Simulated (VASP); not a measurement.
# Nb in VASP: settings compared

Nb is run at these levels: PBE, HSE06+D3(BJ), pbesol exchange, pbe correlation, HSE06; tasks: single point.

All numbers are computed with VASP 6.6.1; they aren't measurements. Logs are shortened: lines on timing, memory, paths and dates and some standing lists are left out, and cuts for length are marked.

## 1. The cell of the first run

The structure is tetragonal, space group I4/mmm (No. 139). Conventional cell: a = 3.394 Å, b = 3.394 Å, c = 3.328 Å, α = 90.00°, β = 90.00°, γ = 90.00°. Nb (site symmetry 4/mmm) has 14 Nb at 2.92 to 3.39 Å within 3.8 Å.

## 2. Single point, PBE

Contents of INCAR:

```
PREC     = Accurate       # precision mode
ENCUT    = 500            # plane-wave cutoff, eV
EDIFF    = 1E-6           # SCF threshold, eV
ISMEAR   = -1             # smearing method
SIGMA    = 0.05           # smearing width, eV
LREAL    = F              # projectors in reciprocal space
LASPH    = T              # aspherical terms in the spheres
NELM     = 120            # most SCF steps
ALGO     = Normal         # electronic algorithm
ISIF     = 2              # what is computed and relaxed
LWAVE    = F              # write WAVECAR
LCHARG   = T              # write CHGCAR
GGA      = PE             # functional
LELF     = T              # ELF
LVHAR    = T            
NBANDS   = 12             # bands
GGA_COMPAT= F
```

Contents of KPOINTS:

```
regular mesh
0
Gamma
  9 9 9
```

Contents of POSCAR:

```
Nb
1.0
   -1.6972290000      1.6972290000      1.6639500000
    1.6972290000     -1.6972290000      1.6639500000
    1.6972290000      1.6972290000     -1.6639500000
Nb
1
Direct
    0.0000000000      0.0000000000      0.0000000000
```

Potentials or basis: VASP PAW PBE potentials, release 64 (Nb_sv).

Started as:

```sh
> cat potpaw_PBE.64/Nb_sv/POTCAR > POTCAR
> mpirun -np 1 vasp_std > vasp.out
```

OUTCAR:

```text
PREC = Accurate
   ENCUT = 500
   EDIFF = 1E-6
   ISMEAR = -1
   LREAL = F
   LASPH = T
   NELM = 120
   ISIF = 2
   GGA = PE

 ion  position               nearest neighbor table
   1  0.000  0.000  0.000-

  LATTYP: Found a body centered tetragonal cell.
 ALAT       =     3.3944580000
 C/A-ratio  =     0.9803921569

  Lattice vectors:

 A1 = (  -1.6972290000,   1.6972290000,   1.6639500000)
 A2 = (   1.6972290000,  -1.6972290000,   1.6639500000)
 A3 = (   1.6972290000,   1.6972290000,  -1.6639500000)

Analysis of symmetry for initial positions (statically):
=====================================================================
 Subroutine PRICEL returns:
 Original cell was already a primitive cell.

 Routine SETGRP: Setting up the symmetry group for a
 body centered tetragonal supercell.

 Subroutine GETGRP returns: Found 16 space group operations
 (whereof 16 operations were pure point group operations)
 out of a pool of 16 trial point group operations.

The static configuration has the point symmetry D_4h.

Analysis of symmetry for dynamics (positions and initial velocities):
=====================================================================
 Subroutine PRICEL returns:
 Original cell was already a primitive cell.

 Routine SETGRP: Setting up the symmetry group for a
 body centered tetragonal supercell.

 Subroutine GETGRP returns: Found 16 space group operations
 (whereof 16 operations were pure point group operations)
 out of a pool of 16 trial point group operations.

The dynamic configuration has the point symmetry D_4h.

 Subroutine INISYM returns: Found 16 space group operations
 (whereof 16 operations are pure point group operations),
 and found     1 'primitive' translations

----------------------------------------------------------------------------------------

                                     Primitive cell

  volume of cell :      19.1726

  direct lattice vectors                    reciprocal lattice vectors
    -1.697229000  1.697229000  1.663950000     0.000000000  0.294597842  0.300489798
     1.697229000 -1.697229000  1.663950000     0.294597842  0.000000000  0.300489798
     1.697229000  1.697229000 -1.663950000     0.294597842  0.294597842  0.000000000

  length of vectors
     2.920599623  2.920599623  2.920599623     0.420811130  0.420811130  0.416624263

  position of ions in fractional coordinates (direct lattice)
     0.000000000  0.000000000  0.000000000

  ion indices of the primitive-cell ions
   primitive index   ion index
                 1           1

----------------------------------------------------------------------------------------

 KPOINTS: regular mesh

Automatic generation of k-mesh.
 Grid dimensions read from file:
 generate k-points for:    9    9    9

 Generating k-lattice:

  Cartesian coordinates                     Fractional coordinates (reciprocal lattice)
     0.000000000  0.032733094  0.033387755     0.111111111 -0.000000000  0.000000000
     0.032733094  0.000000000  0.033387755    -0.000000000  0.111111111  0.000000000
     0.032733094  0.032733094  0.000000000     0.000000000  0.000000000  0.111111111

  Length of vectors
     0.046756792  0.046756792  0.046291585

  Shift w.r.t. Gamma in fractional coordinates (k-lattice)
     0.000000000  0.000000000  0.000000000

 Subroutine IBZKPT returns following result:
 ===========================================

 Found     75 irreducible k-points:

 Following reciprocal coordinates:
            Coordinates               Weight
  0.000000  0.000000  0.000000      1.000000
  0.111111  0.000000 -0.000000      8.000000
  0.222222  0.000000 -0.000000      8.000000
  0.333333  0.000000 -0.000000      8.000000
  0.444444  0.000000 -0.000000      8.000000
  0.111111  0.111111 -0.000000      8.000000
[... 16 lines left out ...]
 -0.333333  0.333333  0.000000      4.000000
  0.444444  0.444444  0.000000      8.000000
 [... further k-points ...]
   k-points           NKPTS =     75   k-points in BZ     NKDIM =     75   number of bands    NBANDS=     12
   number of dos      NEDOS =    301   number of ions     NIONS =      1
   total plane-waves  NPLWV =  13824
   dimension x,y,z NGX =    24 NGY =   24 NGZ =   24
   dimension x,y,z NGXF=    48 NGYF=   48 NGZF=   48
   ions per type =               1
   NGX,Y,Z   is equivalent  to a cutoff of  13.66, 13.66, 13.66 a.u.
   NGXF,Y,Z  is equivalent  to a cutoff of  27.32, 27.32, 27.32 a.u.
 SYSTEM =  unknown system
   PREC   = accura    normal or accurate (medium, high low for compatibility)
   ISTART =      0    job   : 0-new  1-cont  2-samecut
   ICHARG =      2    charge: 1-file 2-atom 10-const
   ISPIN  =      1    spin polarized calculation?
   LNONCOLLINEAR =      F non collinear calculations
   LSORBIT =      F    spin-orbit coupling
   LASPH  =      T    aspherical Exc in radial PAW
   ENCUT  =  500.0 eV  36.75 Ry    6.06 a.u.   5.32  5.32  5.32*2*pi/ulx,y,z
   NELM   =    120;   NELMIN=  2; NELMDL= -5     # of ELM steps
   EDIFF  = 0.1E-05   stopping-criterion for ELM
   LREAL  =      F    real-space projection
   EDIFFG = 0.1E-04   stopping-criterion for IOM
   NSW    =      0    number of steps for IOM
   IBRION =     -1    ionic relax: 0-MD 1-quasi-New 2-CG
   NFREE  =      0    steps in history (QN), initial steepest desc. (CG)
   ISIF   =      2    stress and relaxation
   ISYM   =      2    0-nonsym 1-usesym 2-fastsym
   POTIM  = 0.5000    time-step for ionic-motion
   TEBEG  =    0.0;   TEEND  =   0.0 temperature during run
   PSTRESS=    0.0 pullay stress
   NELECT =      13.0000    total number of electrons
   NUPDOWN=      -1.0000    fix difference up-down
   EMIN   =  10.00;   EMAX   =-10.00  energy-range for DOS
   EFERMI =   0.00;   METHOD = LEGACY
   ISMEAR =    -1;   SIGMA  =   0.05  broadening in eV -4-tet -1-fermi 0-gaus
   EFERMI_NEDOS =   21; number of points for ismear=-14 and -15
   IALGO  =     38    algorithm
   IMIX   =      4    mixing-type and parameters
     AMIX     =   0.40;   BMIX     =  1.00
     AMIX_MAG =   1.60;   BMIX_MAG =  1.00
  volume/ion in A,a.u.               =      19.17       129.38
  Fermi-wavevector in a.u.,A,eV,Ry     =   1.438232  2.717864 28.143798  2.068511
  Thomas-Fermi vector in A             =   2.557221
   LORBIT       =      0    0 simple, 1 ext, 2 COOP (PROOUT), +10 PAW based schemes
   GGA     = PE    functional components
   LHFCALC =     F    Hartree Fock is set to
   AEXX    =    0.0000 exact exchange contribution
   IVDW    =     0    specifies the selected vdW correction
   LEPSILON=     F    determine dielectric tensor
   LRPA    =     F    only Hartree local field effects (RPA)
 non-spin polarized calculation
  energy-cutoff  :      500.00
  volume of cell :       19.17
 maximum number of plane-waves:       495
 NGX is ok and might be reduce to    24

 number of electron      13.0000000 magnetization

 Free energy of the ion-electron system (eV)
  ---------------------------------------------------
  ext. energy  EPLUGINS =         0.00000000
  ---------------------------------------------------
  free energy    TOTEN  =       -10.19760918 eV

  energy without entropy =      -10.18571245  energy(sigma->0) =      -10.19166082

 E-fermi :  10.3504     XC(G=0): -12.1795

 val. band max:       10.3471926946   @ k =  -0.2222   0.2222   0.1111
 cond. band min:      10.3714656686   @ k =  -0.2222   0.3333   0.1111
 fundamental gap:      0.0242729740
 Fermi energy:        10.3503525931

 k-point     1 :       0.0000    0.0000    0.0000
  band No.  band energies     occupation
      1     -44.1176      2.00000
      2     -19.5376      2.00000
      3     -19.5376      2.00000
      4     -19.5346      2.00000
      5       4.5125      2.00000
      6      10.5794      0.02027
      7      10.7869      0.00032
      8      10.7869      0.00032
      9      13.2807      0.00000
     10      13.5547      0.00000
     11      24.2628      0.00000
     12      24.2628      0.00000

 k-point     2 :       0.1111    0.0000   -0.0000
  band No.  band energies     occupation
      1     -44.0956      2.00000
      2     -19.6745      2.00000
      3     -19.5811      2.00000
      4     -19.5379      2.00000
      5       4.9786      2.00000
      6      10.3942      0.58794
      7      10.6886      0.00231
      8      11.1411      0.00000
      9      13.1030      0.00000
     10      13.4041      0.00000
     11      24.7272      0.00000
     12      25.0770      0.00000

 k-point     3 :       0.2222    0.0000   -0.0000
  band No.  band energies     occupation
      1     -44.0393      2.00000
      2     -20.0143      2.00000
      3     -19.6896      2.00000
      4     -19.5423      2.00000
      5       6.1119      2.00000
      6       9.7810      1.99998
      7      10.3212      1.28337
      8      12.4040      0.00000
      9      12.9578      0.00000
     10      13.4884      0.00000
     11      24.6760      0.00000
     12      25.9389      0.00000

 k-point     4 :       0.3333    0.0000   -0.0000
  band No.  band energies     occupation
      1     -43.9745      2.00000
      2     -20.3842      2.00000
      3     -19.8103      2.00000
      4     -19.5475      2.00000
      5       6.9080      2.00000
      6       9.1775      2.00000
      7      10.6627      0.00386
      8      13.2926      0.00000
      9      13.7672      0.00000
     10      14.2450      0.00000
     11      23.1457      0.00000
     12      23.9577      0.00000

 k-point     5 :       0.4444    0.0000   -0.0000
  band No.  band energies     occupation
      1     -43.9318      2.00000
      2     -20.6173      2.00000
      3     -19.8877      2.00000
      4     -19.5510      2.00000
      5       6.8849      2.00000
      6       8.8261      2.00000
      7      12.0465      0.00000
      8      13.4995      0.00000
      9      14.0739      0.00000
     10      15.9322      0.00000
     11      21.8050      0.00000
     12      21.9304      0.00000
[... 228 lines left out ...]
      1     -43.9157      2.00000
      2     -20.4815      2.00000
      3     -20.0633      2.00000
      4     -19.6521      2.00000
      5       7.9920      2.00000
      6       9.1211      2.00000
      7      10.2027      1.90085
      8      13.2438      0.00000
      9      14.1138      0.00000
     10      18.0861      0.00000
     11      20.6527      0.00000
     12      22.8858      0.00000

 k-point    22 :      -0.4444    0.3333    0.0000
  band No.  band energies     occupation
      1     -43.9450      2.00000
      2     -20.5059      2.00000
      3     -19.8758      2.00000
      4     -19.5835      2.00000
      5       7.2721      2.00000
      6       9.1997      2.00000
      7      10.6743      0.00307
      8      13.0640      0.00000
      9      14.0296      0.00000
     10      15.7916      0.00000
     11      22.1959      0.00000
     12      23.1129      0.00000

 k-point    23 :      -0.3333    0.3333    0.0000
  band No.  band energies     occupation
      1     -43.9774      2.00000
      2     -20.3884      2.00000
      3     -19.7942      2.00000
      4     -19.5354      2.00000
      5       6.8835      2.00000
      6       9.3770      2.00000
      7      10.5846      0.01829
      8      13.0553      0.00000
      9      13.7361      0.00000
     10      14.2764      0.00000
     11      23.1370      0.00000
     12      23.6763      0.00000

 k-point    24 :       0.4444    0.4444    0.0000
  band No.  band energies     occupation
      1     -43.9240      2.00000
      2     -20.6106      2.00000
      3     -19.9242      2.00000
      4     -19.5842      2.00000
      5       7.2004      2.00000
      6       9.0556      2.00000
      7      11.4287      0.00000
      8      13.1490      0.00000
      9      14.2801      0.00000
     10      16.8293      0.00000
     11      20.9938      0.00000
     12      22.3969      0.00000

 [... further k-points ...]

------------------------ aborting loop because EDIFF is reached ----------------------------------------

  FORCE on cell =-STRESS in cart. coord.  units (eV):
  Direction    XX          YY          ZZ          XY          YZ          ZX
  --------------------------------------------------------------------------------------
  -------------------------------------------------------------------------------------
  Total       -1.1908374     -1.1908374     -0.8868660      0.0000000      0.0000000      0.0000000
  in kB      -99.5134760    -99.5134760    -74.1118145      0.0000000      0.0000000      0.0000000
  external PRESSURE =     -91.0462555 kB  Pullay stress =       0.0000000 kB

 VOLUME and BASIS-vectors are now :
 -----------------------------------------------------------------------------
  energy-cutoff  :      500.00
  volume of cell :       19.17
      direct lattice vectors                 reciprocal lattice vectors
    -1.697229000  1.697229000  1.663950000     0.000000000  0.294597842  0.300489798
     1.697229000 -1.697229000  1.663950000     0.294597842  0.000000000  0.300489798
     1.697229000  1.697229000 -1.663950000     0.294597842  0.294597842  0.000000000

 POSITION                                       TOTAL-FORCE (eV/Angst)
 -----------------------------------------------------------------------------------
      0.00000      0.00000      0.00000        -0.000000      0.000000     -0.000000
 -----------------------------------------------------------------------------------
    total drift:                               -0.000000      0.000000      0.000000

  FREE ENERGIE OF THE ION-ELECTRON SYSTEM (eV)
  ---------------------------------------------------
  free  energy   TOTEN  =       -10.1976091841 eV

  energy  without entropy=      -10.1857124513  energy(sigma->0) =      -10.19166082
```

Run time: 15 s. Hardware: 1 thread of Intel Xeon 8259CL, shared host; peak memory 0.15 GiB.

Results:

```
Free energy            : -10.1976 eV
Pressure               : -9.1 GPa
Band gap on the k mesh : zero (an odd number of electrons rules out a gap without spin polarisation)
```

Stress tensor (GPa, compression positive):
```
-9.95  0.00  0.00
 0.00 -9.95  0.00
 0.00  0.00 -7.41
```

Caveat: the cell stands under tension.

## 3. Single point, PBE

This run uses another cell than the first one, of 19.93 Å³/atom.

Contents of INCAR:

```
PREC = Accurate
ENCUT = 500
EDIFF = 1E-6
ISMEAR = -1
SIGMA = 0.05
LREAL = F
LASPH = T
NELM = 120
ALGO = Normal
ISIF = 2
LWAVE = F
LCHARG = F
GGA = PE
NBANDS = 12
GGA_COMPAT = F
```

KPOINTS is that of step 2.

Contents of POSCAR:

```
Nb
1.0
   -1.7305080000      1.7305080000      1.6639500000
    1.7305080000     -1.7305080000      1.6639500000
    1.7305080000      1.7305080000     -1.6639500000
Nb
1
Direct
    0.0000000000      0.0000000000      0.0000000000
```

Potentials or basis: VASP PAW PBE potentials, release 64 (Nb_sv).

Started as:

```sh
> cat potpaw_PBE.64/Nb_sv/POTCAR > POTCAR
> mpirun -np 1 vasp_std > vasp.out
```

OUTCAR:

```text
PREC = Accurate
   ENCUT = 500
   EDIFF = 1E-6
   ISMEAR = -1
   LREAL = F
   LASPH = T
   NELM = 120
   ISIF = 2
   GGA = PE

 ion  position               nearest neighbor table
   1  0.000  0.000  0.000-

  LATTYP: Found a body centered tetragonal cell.
 ALAT       =     3.4610160000
 C/A-ratio  =     0.9615384615

  Lattice vectors:

 A1 = (  -1.7305080000,   1.7305080000,   1.6639500000)
 A2 = (   1.7305080000,  -1.7305080000,   1.6639500000)
 A3 = (   1.7305080000,   1.7305080000,  -1.6639500000)

Analysis of symmetry for initial positions (statically):
=====================================================================
 Subroutine PRICEL returns:
 Original cell was already a primitive cell.

 Routine SETGRP: Setting up the symmetry group for a
 body centered tetragonal supercell.

 Subroutine GETGRP returns: Found 16 space group operations
 (whereof 16 operations were pure point group operations)
 out of a pool of 16 trial point group operations.

The static configuration has the point symmetry D_4h.

[... 166 lines left out ...]
  band No.  band energies     occupation
      1     -44.6826      2.00000
      2     -20.1662      2.00000
      3     -20.1662      2.00000
      4     -20.1626      2.00000
      5       4.0947      2.00000
      6       9.9632      0.28577
      7      10.3579      0.00012
      8      10.3579      0.00012
      9      12.5259      0.00000
     10      13.0458      0.00000
     11      23.5445      0.00000
     12      23.5445      0.00000
[... 331 lines left out ...]
 k-point    24 :       0.4444    0.4444    0.0000
  band No.  band energies     occupation
      1     -44.5196      2.00000
      2     -21.1140      2.00000
      3     -20.4999      2.00000
      4     -20.1981      2.00000
      5       6.8392      2.00000
      6       8.7603      2.00000
      7      10.7549      0.00000
      8      12.3882      0.00000
      9      13.5080      0.00000
     10      15.9818      0.00000
     11      19.8888      0.00000
     12      21.7926      0.00000

 [... further k-points ...]

------------------------ aborting loop because EDIFF is reached ----------------------------------------

  FORCE on cell =-STRESS in cart. coord.  units (eV):
  Direction    XX          YY          ZZ          XY          YZ          ZX
  --------------------------------------------------------------------------------------
  -------------------------------------------------------------------------------------
  Total       -1.9129279     -1.9129279     -1.3782987      0.0000000     -0.0000000      0.0000000
  in kB     -153.7664856   -153.7664856   -110.7914974      0.0000000     -0.0000000      0.0000000
  external PRESSURE =    -139.4414895 kB  Pullay stress =       0.0000000 kB

 VOLUME and BASIS-vectors are now :
 -----------------------------------------------------------------------------
  energy-cutoff  :      500.00
  volume of cell :       19.93
      direct lattice vectors                 reciprocal lattice vectors
    -1.730508000  1.730508000  1.663950000     0.000000000  0.288932498  0.300489798
     1.730508000 -1.730508000  1.663950000     0.288932498  0.000000000  0.300489798
     1.730508000  1.730508000 -1.663950000     0.288932498  0.288932498  0.000000000

 POSITION                                       TOTAL-FORCE (eV/Angst)
 -----------------------------------------------------------------------------------
      0.00000      0.00000      0.00000        -0.000000      0.000000     -0.000000
 -----------------------------------------------------------------------------------
    total drift:                                0.000000      0.000000     -0.000000

  FREE ENERGIE OF THE ION-ELECTRON SYSTEM (eV)
  ---------------------------------------------------
  free  energy   TOTEN  =       -10.1377505850 eV

  energy  without entropy=      -10.1255633546  energy(sigma->0) =      -10.13165697
```

stdout:

```text
POSCAR found type information on POSCAR Nb
 POSCAR found :  1 types and       1 ions
 scaLAPACK will be used
 LDA part: xc-table for (Slater+PW92), standard interpolation
 POSCAR, INCAR and KPOINTS ok, starting setup
 FFT: planning ... GRIDC
 FFT: planning ... GRID_SOFT
 FFT: planning ... GRID
 WAVECAR not read
 entering main loop
```

Wall time 15 s (1 thread of Intel Xeon 8259CL, shared host); peak memory 0.15 GiB.

What came out:

| Item | Value |
| --- | --- |
| Free energy | -10.1378 eV |
| Pressure | -13.9 GPa |
| Band gap on the k mesh | zero (an odd number of electrons rules out a gap without spin polarisation) |

Caveat: the cell stands under tension.

(Continued in part 2 of 2.)

The gap in the log of VASP goes by the Fermi energy; the results here count the filled bands.